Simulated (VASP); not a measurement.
# HfO2 (Fm-3m) in VASP: notebook

HfO2 is run at these levels: r2SCAN+D4, LDA; tasks: single point.

Program: VASP 6.6.1. These are calculated values, not measurements. Logs are shortened: lines on timing, memory, paths and dates and some standing lists are left out, and cuts for length are marked.

**1. The cell of the first run**

It takes space group Fm-3m (No. 225, cubic). The conventional cell has a = 5.016 Å, b = 5.016 Å, c = 5.016 Å, α = 90.00°, β = 90.00°, γ = 90.00°. Within 2.9 Å of Hf (site symmetry m-3m) lie 8 O at 2.17 Å. O (site symmetry -43m) has 4 Hf at 2.17 Å and 6 O at 2.51 Å within 2.9 Å.

**2. Single point, r2SCAN+D4 (10.52 Å³/atom)**

Contents of POSCAR:

```
HfO2
1.0
    0.0000000000      2.5081467938      2.5081467938
    2.5081467938      0.0000000000      2.5081467938
    2.5081467938      2.5081467938      0.0000000000
Hf O
1 2
Direct
    0.0000000000      0.0000000000      0.0000000000
    0.2500000000      0.2500000000      0.2500000000
    0.7500000000      0.7500000000      0.7500000000
```

Contents of INCAR.step1:

```
ALGO = Normal
EDIFF = 1E-5
ENCUT = 660
GGA = PE
GGA_COMPAT = False
ISMEAR = 0
LASPH = True
LCHARG = False
LREAL = False
LWAVE = True
NBANDS = 18
NELM = 120
PREC = Accurate
SIGMA = 0.05
```

Contents of INCAR.step2:

```
ALGO = Normal
EDIFF = 1E-6
ENCUT = 660
GGA_COMPAT = False
ISIF = 2
ISMEAR = 0
ISTART = 1
IVDW = 13
LASPH = True
LCHARG = False
LMIXTAU = True
LREAL = False
LWAVE = False
METAGGA = R2SCAN
NBANDS = 18
NELM = 120
PREC = Accurate
SIGMA = 0.05
VDW_A1 = 0.51559235
VDW_A2 = 5.77342911
VDW_S6 = 1.0
VDW_S8 = 0.6018749
```

Contents of KPOINTS:

```
k-points
0
Gamma
  8 8 8
```

Potentials or basis: VASP PAW PBE potentials, release 64 (Hf_pv, O).

Run with:

```console
$ cat potpaw_PBE.64/Hf_pv/POTCAR potpaw_PBE.64/O/POTCAR > POTCAR
$ cp INCAR.step1 INCAR
$ mpirun -np 1 vasp_std > vasp.out
$ cp INCAR.step2 INCAR
$ mpirun -np 1 vasp_std > vasp.out
```

OUTCAR:

```text
EDIFF = 1E-6
   ENCUT = 660
   ISIF = 2
   ISMEAR = 0
   ISTART = 1
   IVDW = 13
   LASPH = True
   LREAL = False
   METAGGA = R2SCAN
   NELM = 120
   PREC = Accurate

 ion  position               nearest neighbor table
   1  0.000  0.000  0.000-   3 2.17   3 2.17   3 2.17   2 2.17   3 2.17   2 2.17   2 2.17   2 2.17

   2  0.250  0.250  0.250-   1 2.17   1 2.17   1 2.17   1 2.17
   3  0.750  0.750  0.750-   1 2.17   1 2.17   1 2.17   1 2.17

  LATTYP: Found a face centered cubic cell.
 ALAT       =     5.0162935876

  Lattice vectors:

 A1 = (   0.0000000000,   2.5081467938,   2.5081467938)
 A2 = (   2.5081467938,   0.0000000000,   2.5081467938)
 A3 = (   2.5081467938,   2.5081467938,   0.0000000000)

Analysis of symmetry for initial positions (statically):
=====================================================================
 Subroutine PRICEL returns:
 Original cell was already a primitive cell.

 Routine SETGRP: Setting up the symmetry group for a
 face centered cubic supercell.

 Subroutine GETGRP returns: Found 48 space group operations
 (whereof 48 operations were pure point group operations)
 out of a pool of 48 trial point group operations.

The static configuration has the point symmetry O_h .

Analysis of symmetry for dynamics (positions and initial velocities):
=====================================================================
 Subroutine PRICEL returns:
 Original cell was already a primitive cell.

 Routine SETGRP: Setting up the symmetry group for a
 face centered cubic supercell.

 Subroutine GETGRP returns: Found 48 space group operations
 (whereof 48 operations were pure point group operations)
 out of a pool of 48 trial point group operations.

The dynamic configuration has the point symmetry O_h .

 Subroutine INISYM returns: Found 48 space group operations
 (whereof 48 operations are pure point group operations),
 and found     1 'primitive' translations

----------------------------------------------------------------------------------------

                                     Primitive cell

  volume of cell :      31.5565

  direct lattice vectors                    reciprocal lattice vectors
     0.000000000  2.508146794  2.508146794    -0.199350373  0.199350373  0.199350373
     2.508146794  0.000000000  2.508146794     0.199350373 -0.199350373  0.199350373
     2.508146794  2.508146794  0.000000000     0.199350373  0.199350373 -0.199350373

  length of vectors
     3.547055212  3.547055212  3.547055212     0.345284975  0.345284975  0.345284975

  position of ions in fractional coordinates (direct lattice)
     0.000000000  0.000000000  0.000000000
     0.250000000  0.250000000  0.250000000
     0.750000000  0.750000000  0.750000000

  ion indices of the primitive-cell ions
   primitive index   ion index
                 1           1
                 2           2
                 3           3

----------------------------------------------------------------------------------------

 KPOINTS: k-points

Automatic generation of k-mesh.
 Grid dimensions read from file:
 generate k-points for:    8    8    8

 Generating k-lattice:

  Cartesian coordinates                     Fractional coordinates (reciprocal lattice)
    -0.024918797  0.024918797  0.024918797     0.125000000  0.000000000  0.000000000
     0.024918797 -0.024918797  0.024918797     0.000000000  0.125000000  0.000000000
     0.024918797  0.024918797 -0.024918797     0.000000000  0.000000000  0.125000000

  Length of vectors
     0.043160622  0.043160622  0.043160622

  Shift w.r.t. Gamma in fractional coordinates (k-lattice)
     0.000000000  0.000000000  0.000000000

 Subroutine IBZKPT returns following result:
 ===========================================

 Found     29 irreducible k-points:

 Following reciprocal coordinates:
            Coordinates               Weight
  0.000000  0.000000  0.000000      1.000000
  0.125000  0.000000  0.000000      8.000000
  0.250000  0.000000  0.000000      8.000000
  0.375000  0.000000  0.000000      8.000000
  0.500000  0.000000  0.000000      4.000000
  0.125000  0.125000  0.000000      6.000000
[... 16 lines left out ...]
  0.500000  0.250000  0.125000     48.000000
 -0.375000  0.250000  0.125000     24.000000
 [... further k-points ...]
   k-points           NKPTS =     29   k-points in BZ     NKDIM =     29   number of bands    NBANDS=     18
   number of dos      NEDOS =    301   number of ions     NIONS =      3
   total plane-waves  NPLWV =  27000
   dimension x,y,z NGX =    30 NGY =   30 NGZ =   30
   dimension x,y,z NGXF=    60 NGYF=   60 NGZF=   60
   ions per type =               1   2
   NGX,Y,Z   is equivalent  to a cutoff of  14.06, 14.06, 14.06 a.u.
   NGXF,Y,Z  is equivalent  to a cutoff of  28.12, 28.12, 28.12 a.u.
 SYSTEM =  unknown system
   PREC   = accura    normal or accurate (medium, high low for compatibility)
   ISTART =      1    job   : 0-new  1-cont  2-samecut
   ICHARG =      0    charge: 1-file 2-atom 10-const
   ISPIN  =      1    spin polarized calculation?
   LNONCOLLINEAR =      F non collinear calculations
   LSORBIT =      F    spin-orbit coupling
   LASPH  =      T    aspherical Exc in radial PAW
   ENCUT  =  660.0 eV  48.51 Ry    6.96 a.u.   7.43  7.43  7.43*2*pi/ulx,y,z
   NELM   =    120;   NELMIN=  2; NELMDL=  0     # of ELM steps
   EDIFF  = 0.1E-05   stopping-criterion for ELM
   LREAL  =      F    real-space projection
   EDIFFG = 0.1E-04   stopping-criterion for IOM
   NSW    =      0    number of steps for IOM
   IBRION =     -1    ionic relax: 0-MD 1-quasi-New 2-CG
   NFREE  =      0    steps in history (QN), initial steepest desc. (CG)
   ISIF   =      2    stress and relaxation
   ISYM   =      2    0-nonsym 1-usesym 2-fastsym
   POTIM  = 0.5000    time-step for ionic-motion
   TEBEG  =    0.0;   TEEND  =   0.0 temperature during run
   PSTRESS=    0.0 pullay stress
   NELECT =      22.0000    total number of electrons
   NUPDOWN=      -1.0000    fix difference up-down
   EMIN   =  10.00;   EMAX   =-10.00  energy-range for DOS
   EFERMI =   0.00;   METHOD = LEGACY
   ISMEAR =     0;   SIGMA  =   0.05  broadening in eV -4-tet -1-fermi 0-gaus
   EFERMI_NEDOS =   21; number of points for ismear=-14 and -15
   IALGO  =     38    algorithm
   IMIX   =      4    mixing-type and parameters
     AMIX     =   0.40;   BMIX     =  1.00
     AMIX_MAG =   1.60;   BMIX_MAG =  1.00
  volume/ion in A,a.u.               =      10.52        70.98
  Fermi-wavevector in a.u.,A,eV,Ry     =   1.451619  2.743163 28.670183  2.107199
  Thomas-Fermi vector in A             =   2.569096
   LORBIT       =      0    0 simple, 1 ext, 2 COOP (PROOUT), +10 PAW based schemes
   METAGGA = R2SCAN    functional components
   LHFCALC =     F    Hartree Fock is set to
   AEXX    =    0.0000 exact exchange contribution
   IVDW    =    13    specifies the selected vdW correction
   LEPSILON=     F    determine dielectric tensor
   LRPA    =     F    only Hartree local field effects (RPA)
 non-spin polarized calculation
 Gauss-broadening in eV      SIGMA  =   0.05
  energy-cutoff  :      660.00
  volume of cell :       31.56
 maximum number of plane-waves:      1243
 NGX is ok and might be reduce to    30
   NGX = 15   NGY = 15   NGZ = 15

 number of electron      22.0000001 magnetization

 Free energy of the ion-electron system (eV)
  ---------------------------------------------------
  ext. energy  EPLUGINS =         0.00000000
  ---------------------------------------------------
  free energy    TOTEN  =       -68.56211803 eV

  energy without entropy =      -68.56211803  energy(sigma->0) =      -68.56211803

 E-fermi :   4.4413     XC(G=0): -12.7647

 val. band max:        4.1800985355   @ k =   0.5000   0.5000   0.0000
 cond. band min:       8.5730723102   @ k =   0.5000   0.5000   0.0000
 fundamental gap:      4.3929737747
 Fermi energy:         4.4412667335

 k-point     1 :       0.0000    0.0000    0.0000
  band No.  band energies     occupation
      1     -26.3192      2.00000
      2     -26.3192      2.00000
      3     -26.3192      2.00000
      4     -15.7487      2.00000
      5     -12.5875      2.00000
      6      -1.4635      2.00000
[... 10 lines left out ...]
     17      15.6015      0.00000
     18      17.0605      0.00000

 k-point     2 :       0.1250    0.0000    0.0000
  band No.  band energies     occupation
      1     -26.4005      2.00000
      2     -26.3276      2.00000
      3     -26.3276      2.00000
      4     -15.5228      2.00000
      5     -12.7674      2.00000
      6      -1.3041      2.00000
[... 10 lines left out ...]
     17      15.3054      0.00000
     18      17.0595      0.00000

 k-point     3 :       0.2500    0.0000    0.0000
  band No.  band energies     occupation
      1     -26.5876      2.00000
      2     -26.3477      2.00000
      3     -26.3477      2.00000
      4     -14.9974      2.00000
      5     -13.1231      2.00000
      6      -0.9091      2.00000
[... 10 lines left out ...]
     17      14.7885      0.00000
     18      17.0548      0.00000

 k-point     4 :       0.3750    0.0000    0.0000
  band No.  band energies     occupation
      1     -26.7633      2.00000
      2     -26.3677      2.00000
      3     -26.3677      2.00000
      4     -14.5769      2.00000
      5     -13.2965      2.00000
      6      -0.5123      2.00000
[... 375 lines left out ...]
      4     -14.5409      2.00000
      5     -13.3978      2.00000
      6      -0.9038      2.00000
[... 10 lines left out ...]
     17      15.0375      0.00000
     18      17.0561      0.00000

 k-point    23 :       0.5000    0.2500    0.1250
  band No.  band energies     occupation
      1     -26.7303      2.00000
      2     -26.4984      2.00000
      3     -26.3962      2.00000
      4     -14.1539      2.00000
      5     -13.5353      2.00000
      6      -0.8909      2.00000
[... 10 lines left out ...]
     17      15.8779      0.00000
     18      17.0538      0.00000

 k-point    24 :      -0.3750    0.2500    0.1250
  band No.  band energies     occupation
      1     -26.7628      2.00000
      2     -26.5258      2.00000
      3     -26.4074      2.00000
      4     -14.0894      2.00000
      5     -13.4792      2.00000
      6      -0.8905      2.00000
[... 10 lines left out ...]
     17      15.9704      0.00000
     18      17.0525      0.00000

 [... further k-points ...]

------------------------ aborting loop because EDIFF is reached ----------------------------------------

  DFT-D4 for vdW energy calculation

  Edisp (eV):   -0.23464

  FORCE on cell =-STRESS in cart. coord.  units (eV):
  Direction    XX          YY          ZZ          XY          YZ          ZX
  --------------------------------------------------------------------------------------
  -------------------------------------------------------------------------------------
  Total       0.24249     0.24249     0.24249     0.00000     0.00000     0.00000
  in kB      12.31174    12.31174    12.31174     0.00000     0.00000     0.00000
  external pressure =       12.31 kB  Pullay stress =        0.00 kB

 VOLUME and BASIS-vectors are now :
 -----------------------------------------------------------------------------
  energy-cutoff  :      660.00
  volume of cell :       31.56
      direct lattice vectors                 reciprocal lattice vectors
     0.000000000  2.508146794  2.508146794    -0.199350373  0.199350373  0.199350373
     2.508146794  0.000000000  2.508146794     0.199350373 -0.199350373  0.199350373
     2.508146794  2.508146794  0.000000000     0.199350373  0.199350373 -0.199350373

 POSITION                                       TOTAL-FORCE (eV/Angst)
 -----------------------------------------------------------------------------------
      0.00000      0.00000      0.00000        -0.000000     -0.000000     -0.000000
      1.25407      1.25407      1.25407         0.000000      0.000000      0.000000
      3.76222      3.76222      3.76222        -0.000000     -0.000000     -0.000000
 -----------------------------------------------------------------------------------
    total drift:                                0.000000     -0.000000      0.000000

  FREE ENERGIE OF THE ION-ELECTRON SYSTEM (eV)
  ---------------------------------------------------
  free  energy   TOTEN  =       -68.7967598538 eV

  energy  without entropy=      -68.7967598538  energy(sigma->0) =      -68.79675985
```

Run time: 94 s. Hardware: 1 thread of Intel Xeon (Emerald Rapids), shared host; peak memory 0.19 GiB.

Results:

```
Free energy                : -68.7968 eV
Pressure                   : 1.2 GPa
Band gap on the k mesh     : 4.39 eV
Dispersion energy per atom : -0.078 eV
```

Levels at points of the mesh, in eV from the valence-band top:
```csv
k point,band 7,band 8,band 9,band 10,band 11,band 12,band 13,band 14,band 15,band 16
"(0.00, 0.00, 0.00)",-5.64,-5.64,-0.65,-0.65,-0.65,4.49,4.49,6.73,11.42,11.42
"(0.50, 0.00, 0.00)",-4.54,-3.11,-2.88,-1.93,-1.93,5.23,5.23,7.81,9.74,10.31
"(0.50, 0.50, 0.00)",-3.65,-3.65,-1.61,-1.61,0.00,4.39,6.19,7.48,8.97,8.97
```

Caveat: the PAW data sets were made with another functional, which shifts forces and pressure a little; spin-orbit coupling is left out, which moves the levels of the heavy elements. A k mesh can miss the band edges.

**3. Single point, LDA (10.21 Å³/atom)**

This run uses another cell than the first one, of 10.21 Å³/atom.

Contents of INCAR:

```
PREC = Accurate
ENCUT = 600
EDIFF = 1E-6
ISMEAR = 0
SIGMA = 0.05
LREAL = F
LASPH = T
NELM = 120
ALGO = Normal
ISIF = 2
LWAVE = F
LCHARG = T
LELF = T
LVHAR = T
NBANDS = 18
GGA_COMPAT = F
```

Contents of KPOINTS:

```
regular mesh
0
Gamma
  8 8 8
```

Contents of POSCAR:

```
HfO2
1.0
    0.0000000000      2.4834798793      2.4834798793
    2.4834798793      0.0000000000      2.4834798793
    2.4834798793      2.4834798793      0.0000000000
Hf O
1 2
Direct
    0.0000000000      0.0000000000      0.0000000000
    0.2500000000      0.2500000000      0.2500000000
    0.7500000000      0.7500000000      0.7500000000
```

Potentials or basis: VASP PAW LDA potentials, release 64 (Hf_pv, O).

Run with:

```console
$ cat potpaw_LDA.64/Hf_pv/POTCAR potpaw_LDA.64/O/POTCAR > POTCAR
$ mpirun -np 1 vasp_std > vasp.out
```

Wall time 6.2 s (1 thread of Intel Xeon 8481C, shared host); peak memory 0.15 GiB.

The run converged. Its results:

* Free energy: -33.0745 eV
* Pressure: 2.4 GPa
* Band gap on the k mesh: 3.76 eV

Levels at points of the mesh, in eV from the valence-band top:
| k point | band 7 | band 8 | band 9 | band 10 | band 11 | band 12 | band 13 | band 14 | band 15 | band 16 |
| --- | --- | --- | --- | --- | --- | --- | --- | --- | --- | --- |
| (0.00, 0.00, 0.00) | -5.80 | -5.80 | -0.64 | -0.64 | -0.64 | 3.82 | 3.82 | 6.19 | 11.16 | 11.16 |
| (0.50, 0.00, 0.00) | -4.71 | -3.16 | -2.89 | -1.91 | -1.91 | 4.65 | 4.65 | 7.54 | 9.00 | 9.99 |
| (0.50, 0.50, 0.00) | -3.62 | -3.62 | -1.66 | -1.66 | 0.00 | 3.76 | 5.65 | 7.18 | 8.64 | 8.64 |

Caveat: spin-orbit coupling is left out, which moves the levels of the heavy elements. A k mesh can miss the band edges.

**4. Single point, r2SCAN+D4 (10.95 Å³/atom)**

This run uses another cell than the first one, of 10.95 Å³/atom.

Contents of POSCAR:

```
HfO2
1.0
    0.0000000000      2.5418172115      2.5418172115
    2.5418172115      0.0000000000      2.5418172115
    2.5418172115      2.5418172115      0.0000000000
Hf O
1 2
Direct
    0.0000000000      0.0000000000      0.0000000000
    0.2500000000      0.2500000000      0.2500000000
    0.7500000000      0.7500000000      0.7500000000
```

Contents of INCAR.step1:

```
ALGO = Normal
EDIFF = 1E-5
ENCUT = 660
GGA = PE
GGA_COMPAT = F
ISMEAR = 0
LASPH = T
LCHARG = F
LREAL = F
LWAVE = T
NBANDS = 18
NELM = 120
PREC = Accurate
SIGMA = 0.05
```

Contents of INCAR.step2:

```
ALGO = Normal
EDIFF = 1E-6
ENCUT = 660
GGA_COMPAT = F
ISIF = 2
ISMEAR = 0
ISTART = 1
IVDW = 13
LASPH = T
LCHARG = F
LMIXTAU = T
LREAL = F
LWAVE = F
METAGGA = R2SCAN
NBANDS = 18
NELM = 120
PREC = Accurate
SIGMA = 0.05
VDW_A1 = 0.51559235
VDW_A2 = 5.77342911
VDW_S6 = 1.0
VDW_S8 = 0.6018749
```

Contents of KPOINTS:

```
k-points
0
Gamma
  8 8 8
```

Potentials or basis: VASP PAW PBE potentials, release 64 (Hf_pv, O).

Run with:

```console
$ cat potpaw_PBE.64/Hf_pv/POTCAR potpaw_PBE.64/O/POTCAR > POTCAR
$ cp INCAR.step1 INCAR
$ mpirun -np 1 vasp_std > vasp.out
$ cp INCAR.step2 INCAR
$ mpirun -np 1 vasp_std > vasp.out
```

Wall time 1.7 min (1 thread of Intel Xeon 8481C, shared host); peak memory 0.19 GiB.

Results (log left out):

```
Free energy                : -68.7674 eV
Pressure                   : -9.2 GPa
Band gap on the k mesh     : 4.28 eV
Dispersion energy per atom : -0.075 eV
```

Levels at points of the mesh, in eV from the valence-band top:
| k point | band 9 | band 10 | band 11 | band 12 | band 13 | band 14 |
| --- | --- | --- | --- | --- | --- | --- |
| (0.00, 0.00, 0.00) | -0.63 | -0.63 | -0.63 | 4.39 | 4.39 | 6.40 |
| (0.50, 0.00, 0.00) | -2.79 | -1.88 | -1.88 | 5.07 | 5.07 | 7.42 |
| (0.50, 0.50, 0.00) | -1.54 | -1.54 | 0.00 | 4.28 | 5.97 | 7.10 |

Caveat: the cell stands under tension; the PAW data sets were made with another functional, which shifts forces and pressure a little; spin-orbit coupling is left out, which moves the levels of the heavy elements. A k mesh can miss the band edges.

(Continued in part 2 of 2.)
